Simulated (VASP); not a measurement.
# Mg in VASP: single point with PBEsol

Aim: the single point of Mg with PBEsol.

Program: VASP 6.6.1. These are calculated values, not measurements. Logs are shortened: lines on timing, memory, paths and dates and some standing lists are left out, and cuts for length are marked.

## Step 1: The cell of the first run

The cell holds a slab with vacuum, 3 atoms: a = 3.141 Å, b = 3.141 Å, c = 25.472 Å, α = 90.00°, β = 90.00°, γ = 120.00°.

## Step 2: Single point, PBEsol

File INCAR:

```
PREC = Accurate
ENCUT = 520
EDIFF = 1E-6
ISMEAR = 1
SIGMA = 0.1
LREAL = False
LASPH = True
NELM = 120
ALGO = Normal
ISIF = 2
LWAVE = False
LCHARG = False
LDIPOL = True
IDIPOL = 3
DIPOL = 0.5 0.5 0.374
GGA = PS
NBANDS = 10
GGA_COMPAT = False
NELMDL = -8
```

File KPOINTS:

```
regular mesh
0
Gamma
  12 12 1
```

File POSCAR:

```
Mg
1.0
    3.1406559322      0.0000000000      0.0000000000
   -1.5703279661      2.7198878219      0.0000000000
    0.0000000000      0.0000000000     25.4720565958
Mg
3
Direct
    0.6666666667      0.3333333333      0.2748109472
    0.3333333333      0.6666666667      0.3746653655
    0.6666666667      0.3333333333      0.4733085195
```

Potentials or basis: VASP PAW PBE potentials, release 64 (Mg).

Run with:

```console
> cat potpaw_PBE.64/Mg/POTCAR > POTCAR
> mpirun -np 1 vasp_std > vasp.out
```

OUTCAR:

```text
PREC = Accurate
   ENCUT = 520
   EDIFF = 1E-6
   ISMEAR = 1
   LREAL = False
   LASPH = True
   NELM = 120
   ISIF = 2
   GGA = PS
   NELMDL = -8

 ion  position               nearest neighbor table
   1  0.667  0.333  0.275-   2 3.12   2 3.12   2 3.12
   2  0.333  0.667  0.375-   3 3.10   3 3.10   3 3.10   1 3.12   1 3.12   1 3.12
   3  0.667  0.333  0.473-   2 3.10   2 3.10   2 3.10

  LATTYP: Found a hexagonal cell.
 ALAT       =     3.1406559322
 C/A-ratio  =     8.1104257027

  Lattice vectors:

 A1 = (   3.1406559322,   0.0000000000,   0.0000000000)
 A2 = (  -1.5703279661,   2.7198878219,   0.0000000000)
 A3 = (   0.0000000000,   0.0000000000,  25.4720565958)

Analysis of symmetry for initial positions (statically):
=====================================================================
 Subroutine PRICEL returns:
 Original cell was already a primitive cell.

 Routine SETGRP: Setting up the symmetry group for a
 hexagonal supercell.

 Subroutine GETGRP returns: Found  6 space group operations
 (whereof  6 operations were pure point group operations)
 out of a pool of 24 trial point group operations.

The static configuration has the point symmetry C_3v.

Analysis of symmetry for dynamics (positions and initial velocities):
=====================================================================
 Subroutine PRICEL returns:
 Original cell was already a primitive cell.

 Routine SETGRP: Setting up the symmetry group for a
 hexagonal supercell.

 Subroutine GETGRP returns: Found  6 space group operations
 (whereof  6 operations were pure point group operations)
 out of a pool of 24 trial point group operations.

The dynamic configuration has the point symmetry C_3v.

 Subroutine INISYM returns: Found  6 space group operations
 (whereof  6 operations are pure point group operations),
 and found     1 'primitive' translations

----------------------------------------------------------------------------------------

                                     Primitive cell

  volume of cell :     217.5882

  direct lattice vectors                    reciprocal lattice vectors
     3.140655932  0.000000000  0.000000000     0.318404824  0.183831111  0.000000000
    -1.570327966  2.719887822  0.000000000     0.000000000  0.367662222  0.000000000
     0.000000000  0.000000000 25.472056596     0.000000000  0.000000000  0.039258707

  length of vectors
     3.140655932  3.140655932 25.472056596     0.367662222  0.367662222  0.039258707

  position of ions in fractional coordinates (direct lattice)
     0.666666667  0.333333333  0.274810947
     0.333333333  0.666666667  0.374665366
     0.666666667  0.333333333  0.473308520

  ion indices of the primitive-cell ions
   primitive index   ion index
                 1           1
                 2           2
                 3           3

----------------------------------------------------------------------------------------

 KPOINTS: regular mesh

Automatic generation of k-mesh.
 Grid dimensions read from file:
 generate k-points for:   12   12    1

 Generating k-lattice:

  Cartesian coordinates                     Fractional coordinates (reciprocal lattice)
     0.026533735  0.015319259  0.000000000     0.083333333  0.000000000  0.000000000
     0.000000000  0.030638518  0.000000000     0.000000000  0.083333333  0.000000000
     0.000000000  0.000000000  0.039258707     0.000000000  0.000000000  1.000000000

  Length of vectors
     0.030638518  0.030638518  0.039258707

  Shift w.r.t. Gamma in fractional coordinates (k-lattice)
     0.000000000  0.000000000  0.000000000

 Subroutine IBZKPT returns following result:
 ===========================================

 Found     19 irreducible k-points:

 Following reciprocal coordinates:
            Coordinates               Weight
  0.000000  0.000000  0.000000      1.000000
  0.083333 -0.000000  0.000000      6.000000
  0.166667  0.000000  0.000000      6.000000
  0.250000  0.000000  0.000000      6.000000
  0.333333 -0.000000  0.000000      6.000000
  0.416667  0.000000  0.000000      6.000000
[... 11 lines left out ...]
  0.333333  0.250000  0.000000     12.000000
  0.333333  0.333333  0.000000      2.000000
   k-points           NKPTS =     19   k-points in BZ     NKDIM =     19   number of bands    NBANDS=     10
   number of dos      NEDOS =    301   number of ions     NIONS =      3
   total plane-waves  NPLWV = 110592
   dimension x,y,z NGX =    24 NGY =   24 NGZ =  192
   dimension x,y,z NGXF=    48 NGYF=   48 NGZF=  384
   ions per type =               3
   NGX,Y,Z   is equivalent  to a cutoff of  12.70, 12.70, 12.53 a.u.
   NGXF,Y,Z  is equivalent  to a cutoff of  25.41, 25.41, 25.06 a.u.
 SYSTEM =  unknown system
   PREC   = accura    normal or accurate (medium, high low for compatibility)
   ISTART =      0    job   : 0-new  1-cont  2-samecut
   ICHARG =      2    charge: 1-file 2-atom 10-const
   ISPIN  =      1    spin polarized calculation?
   LNONCOLLINEAR =      F non collinear calculations
   LSORBIT =      F    spin-orbit coupling
   LASPH  =      T    aspherical Exc in radial PAW
   ENCUT  =  520.0 eV  38.22 Ry    6.18 a.u.   5.84  5.84 47.36*2*pi/ulx,y,z
   NELM   =    120;   NELMIN=  2; NELMDL= -8     # of ELM steps
   EDIFF  = 0.1E-05   stopping-criterion for ELM
   LREAL  =      F    real-space projection
   EDIFFG = 0.1E-04   stopping-criterion for IOM
   NSW    =      0    number of steps for IOM
   IBRION =     -1    ionic relax: 0-MD 1-quasi-New 2-CG
   NFREE  =      0    steps in history (QN), initial steepest desc. (CG)
   ISIF   =      2    stress and relaxation
   ISYM   =      2    0-nonsym 1-usesym 2-fastsym
   POTIM  = 0.5000    time-step for ionic-motion
   TEBEG  =    0.0;   TEEND  =   0.0 temperature during run
   PSTRESS=    0.0 pullay stress
   NELECT =       6.0000    total number of electrons
   NUPDOWN=      -1.0000    fix difference up-down
   EMIN   =  10.00;   EMAX   =-10.00  energy-range for DOS
   EFERMI =   0.00;   METHOD = LEGACY
   ISMEAR =     1;   SIGMA  =   0.10  broadening in eV -4-tet -1-fermi 0-gaus
   EFERMI_NEDOS =   21; number of points for ismear=-14 and -15
   IALGO  =     38    algorithm
   IMIX   =      4    mixing-type and parameters
     AMIX     =   0.40;   BMIX     =  1.00
     AMIX_MAG =   1.60;   BMIX_MAG =  1.00
  volume/ion in A,a.u.               =      72.53       489.45
  Fermi-wavevector in a.u.,A,eV,Ry     =   0.494592  0.934643  3.328270  0.244621
  Thomas-Fermi vector in A             =   1.499606
   LORBIT       =      0    0 simple, 1 ext, 2 COOP (PROOUT), +10 PAW based schemes
   GGA     = PS    functional components
   LHFCALC =     F    Hartree Fock is set to
   AEXX    =    0.0000 exact exchange contribution
   IVDW    =     0    specifies the selected vdW correction
   LEPSILON=     F    determine dielectric tensor
   LRPA    =     F    only Hartree local field effects (RPA)
 non-spin polarized calculation
 Methfessel and Paxton  Order N= 1 SIGMA  =   0.10
  energy-cutoff  :      520.00
  volume of cell :      217.59
 maximum number of plane-waves:      5890
 NGX is ok and might be reduce to    24

 dipolmoment           0.000000      0.000000     -0.000115 electrons x Angstroem

 number of electron       6.0000000 magnetization

 dipolmoment           0.000000      0.000000      0.000055 electrons x Angstroem

 Free energy of the ion-electron system (eV)
  ---------------------------------------------------
  ext. energy  EPLUGINS =         0.00000000
  ---------------------------------------------------
  free energy    TOTEN  =        -4.46242090 eV

  energy without entropy =       -4.45932659  energy(sigma->0) =       -4.46138946

 E-fermi :  -1.7498     XC(G=0):  -3.3011

 val. band max:       -1.7811431956   @ k =   0.3333   0.2500   0.0000
 cond. band min:      -1.7414027063   @ k =   0.3333   0.3333   0.0000
 fundamental gap:      0.0397404893
 Fermi energy:        -1.7497812346

 k-point     1 :       0.0000    0.0000    0.0000
  band No.  band energies     occupation
      1      -8.3856      2.00000
      2      -7.0240      2.00000
      3      -4.8524      2.00000
      4      -2.6349      2.00000
      5       0.0023     -0.00000
      6       1.5069      0.00000
      7       1.9700      0.00000
      8       2.7535      0.00000
      9       2.8003      0.00000
     10       4.4192      0.00000

 k-point     2 :       0.0833   -0.0000    0.0000
  band No.  band energies     occupation
      1      -8.2445      2.00000
      2      -6.8842      2.00000
      3      -4.7134      2.00000
      4      -2.5029      2.00000
      5       0.1359     -0.00000
      6       1.6445      0.00000
      7       2.1098      0.00000
      8       2.8912      0.00000
      9       2.9377      0.00000
     10       4.5514      0.00000

 k-point     3 :       0.1667    0.0000    0.0000
  band No.  band energies     occupation
      1      -7.8226      2.00000
      2      -6.4660      2.00000
      3      -4.2984      2.00000
      4      -2.1068      2.00001
      5       0.5303      0.00000
      6       2.0548      0.00000
      7       2.5273      0.00000
      8       3.2988      0.00000
      9       3.3453      0.00000
     10       4.8893      0.00000
[... 183 lines left out ...]
 k-point    18 :       0.3333    0.2500    0.0000
  band No.  band energies     occupation
      1      -3.3224      2.00000
      2      -2.0636      2.00008
      3      -1.7811      1.50298
      4      -0.4212     -0.00000
      5      -0.3911     -0.00000
      6       0.4983      0.00000
      7       1.4356      0.00000
      8       2.0490      0.00000
      9       2.2842      0.00000
     10       3.5476      0.00000

 k-point    19 :       0.3333    0.3333    0.0000
  band No.  band energies     occupation
      1      -1.9665      2.00898
      2      -1.9633      2.01008
      3      -1.7414      0.85874
      4      -1.0408     -0.00000
      5      -0.7459     -0.00000
      6       0.4197      0.00000
      7       1.2236      0.00000
      8       2.1335      0.00000
      9       2.2021      0.00000
     10       3.4729      0.00000

------------------------ aborting loop because EDIFF is reached ----------------------------------------

 vacuum level on the upper side and lower side of the slab       (xc-potential included)        -0.019        -0.020

  FORCE on cell =-STRESS in cart. coord.  units (eV):
  Direction    XX          YY          ZZ          XY          YZ          ZX
  --------------------------------------------------------------------------------------
  -------------------------------------------------------------------------------------
  Total       -0.2371522     -0.2371522      0.6411378      0.0000000      0.0000000     -0.0000000
  in kB       -1.7462334     -1.7462334      4.7209194      0.0000000      0.0000000     -0.0000000
  external PRESSURE =       0.4094842 kB  Pullay stress =       0.0000000 kB

 VOLUME and BASIS-vectors are now :
 -----------------------------------------------------------------------------
  energy-cutoff  :      520.00
  volume of cell :      217.59
      direct lattice vectors                 reciprocal lattice vectors
     3.140655932  0.000000000  0.000000000     0.318404824  0.183831111  0.000000000
    -1.570327966  2.719887822  0.000000000     0.000000000  0.367662222  0.000000000
     0.000000000  0.000000000 25.472056596     0.000000000  0.000000000  0.039258707

 POSITION                                       TOTAL-FORCE (eV/Angst)
 -----------------------------------------------------------------------------------
      1.57033      0.90663      7.00000         0.000000     -0.000000     -0.102442
     -0.00000      1.81326      9.54350         0.000000      0.000000     -0.050263
      1.57033      0.90663     12.05614        -0.000000     -0.000000      0.152704
 -----------------------------------------------------------------------------------
    total drift:                               -0.000000     -0.000000      0.000013

  FREE ENERGIE OF THE ION-ELECTRON SYSTEM (eV)
  ---------------------------------------------------
  free  energy   TOTEN  =        -4.4624209012 eV

  energy  without entropy=       -4.4593265906  energy(sigma->0) =       -4.46138946

 vacuum level on the upper side and lower side of the slab         1.982         1.985
```

Wall time 77 s (1 thread of Intel Xeon 8481C, shared host); peak memory 0.32 GiB.

What came out:

```
Free energy            : -4.4624 eV
Largest force          : 0.153 eV/Å
Band gap on the k mesh : zero (bands 3 and 4 overlap by 1.29 eV)
```

Forces on the atoms (eV/Å):
```
Mg   0.000  0.000 -0.102
Mg   0.000  0.000 -0.050
Mg   0.000  0.000  0.153
```

Levels at points of the mesh, in eV from the Fermi level:
| k point | band 1 | band 2 | band 3 | band 4 | band 5 | band 6 |
| --- | --- | --- | --- | --- | --- | --- |
| (0.00, 0.00, 0.00) | -6.64 | -5.27 | -3.10 | -0.89 | 1.75 | 3.26 |
| (0.50, 0.00, 0.00) | -1.78 | -1.64 | -0.70 | 0.02 | 1.69 | 2.02 |

Caveat: the PAW data sets were made with another functional, which shifts forces and pressure a little.

The gap in the log of VASP goes by the Fermi energy; the results here count the filled bands.